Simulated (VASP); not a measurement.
# ScPt (Pm-3m) in VASP: single point with LDA

Aim: the single point of ScPt with LDA.

All numbers are computed with VASP 6.6.1; they aren't measurements. Logs are shortened: lines on timing, memory, paths and dates and some standing lists are left out, and cuts for length are marked.

**1. The cell of the first run**

The structure is cubic, space group Pm-3m (No. 221). The conventional cell has a = 3.226 Å, b = 3.226 Å, c = 3.226 Å, α = 90.00°, β = 90.00°, γ = 90.00°. Sc (site symmetry m-3m) has 8 Pt at 2.79 Å and 6 Sc at 3.23 Å within 3.7 Å. Pt (site symmetry m-3m) has 8 Sc at 2.79 Å and 6 Pt at 3.23 Å within 3.7 Å.

**2. Single point, LDA**

File INCAR:

```
SYSTEM = ScPt
ALGO = Normal
EDIFF = 1E-6
ENCUT = 500
GGA_COMPAT = .FALSE.
ISIF = 2
ISMEAR = 0
LASPH = .TRUE.
LCHARG = .TRUE.
LELF = .TRUE.
LREAL = .FALSE.
LVHAR = .TRUE.
LWAVE = .FALSE.
NBANDS = 18
NELM = 120
PREC = Accurate
SIGMA = 0.05
```

File KPOINTS:

```
k-points
0
G
  8 8 8
  0 0 0
```

File POSCAR:

```
ScPt
1.0
    3.2261516200      0.0000000000      0.0000000000
    0.0000000000      3.2261516200      0.0000000000
    0.0000000000      0.0000000000      3.2261516200
Sc Pt
1 1
Direct
    0.5000000000      0.5000000000      0.5000000000
    0.0000000000      0.0000000000      0.0000000000
```

Potentials or basis: VASP PAW LDA potentials, release 64 (Sc_sv, Pt).

On the command line:

```
$ cat potpaw_LDA.64/Sc_sv/POTCAR potpaw_LDA.64/Pt/POTCAR > POTCAR
$ mpirun -np 1 vasp_std > vasp.out
```

OUTCAR:

```text
SYSTEM = ScPt
   EDIFF = 1E-6
   ENCUT = 500
   ISIF = 2
   ISMEAR = 0
   LASPH = .TRUE.
   LREAL = .FALSE.
   NELM = 120
   PREC = Accurate

 ion  position               nearest neighbor table
   1  0.500  0.500  0.500-   2 2.79   2 2.79   2 2.79   2 2.79   2 2.79   2 2.79   2 2.79   2 2.79

   2  0.000  0.000  0.000-   1 2.79   1 2.79   1 2.79   1 2.79   1 2.79   1 2.79   1 2.79   1 2.79

  LATTYP: Found a simple cubic cell.
 ALAT       =     3.2261516200

  Lattice vectors:

 A1 = (   3.2261516200,   0.0000000000,   0.0000000000)
 A2 = (   0.0000000000,   3.2261516200,   0.0000000000)
 A3 = (   0.0000000000,   0.0000000000,   3.2261516200)

Analysis of symmetry for initial positions (statically):
=====================================================================
 Subroutine PRICEL returns:
 Original cell was already a primitive cell.

 Routine SETGRP: Setting up the symmetry group for a
 simple cubic supercell.

 Subroutine GETGRP returns: Found 48 space group operations
 (whereof 48 operations were pure point group operations)
 out of a pool of 48 trial point group operations.

The static configuration has the point symmetry O_h .

Analysis of symmetry for dynamics (positions and initial velocities):
=====================================================================
 Subroutine PRICEL returns:
 Original cell was already a primitive cell.

 Routine SETGRP: Setting up the symmetry group for a
 simple cubic supercell.

 Subroutine GETGRP returns: Found 48 space group operations
 (whereof 48 operations were pure point group operations)
 out of a pool of 48 trial point group operations.

The dynamic configuration has the point symmetry O_h .

 Subroutine INISYM returns: Found 48 space group operations
 (whereof 48 operations are pure point group operations),
 and found     1 'primitive' translations

----------------------------------------------------------------------------------------

                                     Primitive cell

  volume of cell :      33.5780

  direct lattice vectors                    reciprocal lattice vectors
     3.226151620  0.000000000  0.000000000     0.309966833  0.000000000  0.000000000
     0.000000000  3.226151620  0.000000000     0.000000000  0.309966833  0.000000000
     0.000000000  0.000000000  3.226151620     0.000000000  0.000000000  0.309966833

  length of vectors
     3.226151620  3.226151620  3.226151620     0.309966833  0.309966833  0.309966833

  position of ions in fractional coordinates (direct lattice)
     0.500000000  0.500000000  0.500000000
     0.000000000  0.000000000  0.000000000

  ion indices of the primitive-cell ions
   primitive index   ion index
                 1           1
                 2           2

----------------------------------------------------------------------------------------

 KPOINTS: k-points

Automatic generation of k-mesh.
 Grid dimensions read from file:
 generate k-points for:    8    8    8

 Generating k-lattice:

  Cartesian coordinates                     Fractional coordinates (reciprocal lattice)
     0.038745854  0.000000000  0.000000000     0.125000000  0.000000000  0.000000000
     0.000000000  0.038745854  0.000000000     0.000000000  0.125000000  0.000000000
     0.000000000  0.000000000  0.038745854     0.000000000  0.000000000  0.125000000

  Length of vectors
     0.038745854  0.038745854  0.038745854

  Shift w.r.t. Gamma in fractional coordinates (k-lattice)
     0.000000000  0.000000000  0.000000000

 Subroutine IBZKPT returns following result:
 ===========================================

 Found     35 irreducible k-points:

 Following reciprocal coordinates:
            Coordinates               Weight
  0.000000  0.000000  0.000000      1.000000
  0.125000  0.000000  0.000000      6.000000
  0.250000  0.000000  0.000000      6.000000
  0.375000  0.000000  0.000000      6.000000
  0.500000  0.000000  0.000000      3.000000
  0.125000  0.125000  0.000000     12.000000
[... 16 lines left out ...]
  0.375000  0.375000  0.125000     24.000000
  0.500000  0.375000  0.125000     24.000000
 [... further k-points ...]
   k-points           NKPTS =     35   k-points in BZ     NKDIM =     35   number of bands    NBANDS=     18
   number of dos      NEDOS =    301   number of ions     NIONS =      2
   total plane-waves  NPLWV =  13824
   dimension x,y,z NGX =    24 NGY =   24 NGZ =   24
   dimension x,y,z NGXF=    48 NGYF=   48 NGZF=   48
   ions per type =               1   1
   NGX,Y,Z   is equivalent  to a cutoff of  12.37, 12.37, 12.37 a.u.
   NGXF,Y,Z  is equivalent  to a cutoff of  24.73, 24.73, 24.73 a.u.
 SYSTEM =  ScPt
   PREC   = accura    normal or accurate (medium, high low for compatibility)
   ISTART =      0    job   : 0-new  1-cont  2-samecut
   ICHARG =      2    charge: 1-file 2-atom 10-const
   ISPIN  =      1    spin polarized calculation?
   LNONCOLLINEAR =      F non collinear calculations
   LSORBIT =      F    spin-orbit coupling
   LASPH  =      T    aspherical Exc in radial PAW
   ENCUT  =  500.0 eV  36.75 Ry    6.06 a.u.   5.88  5.88  5.88*2*pi/ulx,y,z
   NELM   =    120;   NELMIN=  2; NELMDL= -5     # of ELM steps
   EDIFF  = 0.1E-05   stopping-criterion for ELM
   LREAL  =      F    real-space projection
   EDIFFG = 0.1E-04   stopping-criterion for IOM
   NSW    =      0    number of steps for IOM
   IBRION =     -1    ionic relax: 0-MD 1-quasi-New 2-CG
   NFREE  =      0    steps in history (QN), initial steepest desc. (CG)
   ISIF   =      2    stress and relaxation
   ISYM   =      2    0-nonsym 1-usesym 2-fastsym
   POTIM  = 0.5000    time-step for ionic-motion
   TEBEG  =    0.0;   TEEND  =   0.0 temperature during run
   PSTRESS=    0.0 pullay stress
   NELECT =      21.0000    total number of electrons
   NUPDOWN=      -1.0000    fix difference up-down
   EMIN   =  10.00;   EMAX   =-10.00  energy-range for DOS
   EFERMI =   0.00;   METHOD = LEGACY
   ISMEAR =     0;   SIGMA  =   0.05  broadening in eV -4-tet -1-fermi 0-gaus
   EFERMI_NEDOS =   21; number of points for ismear=-14 and -15
   IALGO  =     38    algorithm
   IMIX   =      4    mixing-type and parameters
     AMIX     =   0.40;   BMIX     =  1.00
     AMIX_MAG =   1.60;   BMIX_MAG =  1.00
  volume/ion in A,a.u.               =      16.79       113.30
  Fermi-wavevector in a.u.,A,eV,Ry     =   1.400006  2.645627 26.667638  1.960016
  Thomas-Fermi vector in A             =   2.523009
   LORBIT       =      0    0 simple, 1 ext, 2 COOP (PROOUT), +10 PAW based schemes
   GGA     = CA    functional components
   LHFCALC =     F    Hartree Fock is set to
   AEXX    =    0.0000 exact exchange contribution
   IVDW    =     0    specifies the selected vdW correction
   LEPSILON=     F    determine dielectric tensor
   LRPA    =     F    only Hartree local field effects (RPA)
 non-spin polarized calculation
 Gauss-broadening in eV      SIGMA  =   0.05
  energy-cutoff  :      500.00
  volume of cell :       33.58
 maximum number of plane-waves:       876
 NGX is ok and might be reduce to    24

 number of electron      21.0000003 magnetization

 Free energy of the ion-electron system (eV)
  ---------------------------------------------------
  ext. energy  EPLUGINS =         0.00000000
  ---------------------------------------------------
  free energy    TOTEN  =       -16.67956179 eV

  energy without entropy =      -16.67722608  energy(sigma->0) =      -16.67839394

 E-fermi :   8.4822     XC(G=0): -12.4535

 val. band max:        8.4198985506   @ k =   0.3750   0.1250   0.0000
 cond. band min:       8.4863694765   @ k =   0.3750   0.0000   0.0000
 fundamental gap:      0.0664709259
 Fermi energy:         8.4822154781

 k-point     1 :       0.0000    0.0000    0.0000
  band No.  band energies     occupation
      1     -40.7458      2.00000
      2     -19.6169      2.00000
      3     -19.6169      2.00000
      4     -19.6169      2.00000
      5       0.0267      2.00000
      6       2.8036      2.00000
[... 10 lines left out ...]
     17      15.8718      0.00000
     18      15.8718      0.00000

 k-point     2 :       0.1250    0.0000    0.0000
  band No.  band energies     occupation
      1     -40.7416      2.00000
      2     -19.6606      2.00000
      3     -19.6149      2.00000
      4     -19.6149      2.00000
      5       0.3239      2.00000
      6       2.9102      2.00000
[... 10 lines left out ...]
     17      16.8102      0.00000
     18      16.8102      0.00000

 k-point     3 :       0.2500    0.0000    0.0000
  band No.  band energies     occupation
      1     -40.7313      2.00000
      2     -19.7648      2.00000
      3     -19.6102      2.00000
      4     -19.6102      2.00000
      5       1.1336      2.00000
      6       3.1953      2.00000
[... 10 lines left out ...]
     17      18.8079      0.00000
     18      18.8079      0.00000

 k-point     4 :       0.3750    0.0000    0.0000
  band No.  band energies     occupation
      1     -40.7210      2.00000
      2     -19.8671      2.00000
      3     -19.6054      2.00000
      4     -19.6054      2.00000
      5       2.1241      2.00000
      6       3.5355      2.00000
[... 10 lines left out ...]
     17      21.1435      0.00000
     18      21.1436      0.00000

 k-point     5 :       0.5000    0.0000    0.0000
  band No.  band energies     occupation
      1     -40.7167      2.00000
      2     -19.9089      2.00000
      3     -19.6034      2.00000
      4     -19.6034      2.00000
      5       2.5967      2.00000
      6       3.7004      2.00000
[... 10 lines left out ...]
     17      22.4393      0.00000
     18      22.8144      0.00000

 k-point     6 :       0.1250    0.1250    0.0000
  band No.  band energies     occupation
      1     -40.7375      2.00000
      2     -19.6635      2.00000
      3     -19.6516      2.00000
      4     -19.6126      2.00000
      5       0.6072      2.00000
      6       3.0458      2.00000
[... 10 lines left out ...]
     17      15.8982      0.00000
     18      17.4604      0.00000

 k-point     7 :       0.2500    0.1250    0.0000
  band No.  band energies     occupation
      1     -40.7275      2.00000
      2     -19.7599      2.00000
      3     -19.6496      2.00000
      4     -19.6069      2.00000
      5       1.3676      2.00000
      6       3.3149      2.00000
[... 10 lines left out ...]
     17      17.4138      0.00000
     18      19.1083      0.00000

 k-point     8 :       0.3750    0.1250    0.0000
  band No.  band energies     occupation
      1     -40.7175      2.00000
      2     -19.8593      2.00000
      3     -19.6427      2.00000
      4     -19.6012      2.00000
      5       2.2737      2.00000
      6       3.6333      2.00000
[... 10 lines left out ...]
     17      19.1245      0.00000
     18      21.2404      0.00000
[... 229 lines left out ...]
     17      19.4037      0.00000
     18      21.1189      0.00000

 k-point    20 :       0.2500    0.2500    0.1250
  band No.  band energies     occupation
      1     -40.7146      2.00000
      2     -19.7510      2.00000
      3     -19.7322      2.00000
      4     -19.6379      2.00000
      5       2.2202      2.00000
      6       3.6901      2.00000
[... 10 lines left out ...]
     17      15.9354      0.00000
     18      18.5346      0.00000

 k-point    21 :       0.3750    0.2500    0.1250
  band No.  band energies     occupation
      1     -40.7054      2.00000
      2     -19.8352      2.00000
      3     -19.7286      2.00000
      4     -19.6293      2.00000
      5       2.7903      2.00000
      6       3.6397      2.00000
[... 10 lines left out ...]
     17      16.7243      0.00000
     18      19.7075      0.00000

 k-point    22 :       0.5000    0.2500    0.1250
  band No.  band energies     occupation
      1     -40.7016      2.00000
      2     -19.8730      2.00000
      3     -19.7239      2.00000
      4     -19.6257      2.00000
      5       3.0507      2.00000
      6       3.4749      2.00000
[... 10 lines left out ...]
     17      17.3626      0.00000
     18      19.7354      0.00000

 k-point    23 :       0.3750    0.3750    0.1250
  band No.  band energies     occupation
      1     -40.6968      2.00000
      2     -19.8222      2.00000
      3     -19.8130      2.00000
      4     -19.6198      2.00000
      5       2.8928      2.00000
      6       3.2657      2.00000
[... 10 lines left out ...]
     17      15.6586      0.00000
     18      19.0718      0.00000

 k-point    24 :       0.5000    0.3750    0.1250
  band No.  band energies     occupation
      1     -40.6933      2.00000
      2     -19.8540      2.00000
      3     -19.8105      2.00000
      4     -19.6158      2.00000
      5       2.9362      2.00000
      6       3.0752      2.00000
[... 10 lines left out ...]
     17      15.6406      0.00000
     18      18.3259      0.00000

 [... further k-points ...]
[... 5 lines left out ...]
  --------------------------------------------------------------------------------------
  -------------------------------------------------------------------------------------
  Total        0.1673269      0.1673269      0.1673269     -0.0000000      0.0000000     -0.0000000
  in kB        7.9840287      7.9840287      7.9840287     -0.0000000      0.0000000     -0.0000000
  external PRESSURE =       7.9840287 kB  Pullay stress =       0.0000000 kB

 VOLUME and BASIS-vectors are now :
 -----------------------------------------------------------------------------
  energy-cutoff  :      500.00
  volume of cell :       33.58
      direct lattice vectors                 reciprocal lattice vectors
     3.226151620  0.000000000  0.000000000     0.309966833  0.000000000  0.000000000
     0.000000000  3.226151620  0.000000000     0.000000000  0.309966833  0.000000000
     0.000000000  0.000000000  3.226151620     0.000000000  0.000000000  0.309966833

 POSITION                                       TOTAL-FORCE (eV/Angst)
 -----------------------------------------------------------------------------------
      1.61308      1.61308      1.61308         0.000000      0.000000      0.000000
      0.00000      0.00000      0.00000         0.000000      0.000000      0.000000
 -----------------------------------------------------------------------------------
    total drift:                                0.000000      0.000000     -0.000000

  FREE ENERGIE OF THE ION-ELECTRON SYSTEM (eV)
  ---------------------------------------------------
  free  energy   TOTEN  =       -16.6795617929 eV

  energy  without entropy=      -16.6772260845  energy(sigma->0) =      -16.67839394
```

Run time: 11 s. Hardware: 1 thread of Intel Xeon (Emerald Rapids), shared host; peak memory 0.14 GiB.

What came out:

| Property | Result |
| --- | --- |
| Free energy | -16.6796 eV |
| Pressure | 0.8 GPa |
| Band gap on the k mesh | zero (an odd number of electrons rules out a gap without spin polarisation) |

Caveat: spin-orbit coupling is left out, which moves the levels of the heavy elements.

The gap in the log of VASP goes by the Fermi energy; the results here count the filled bands.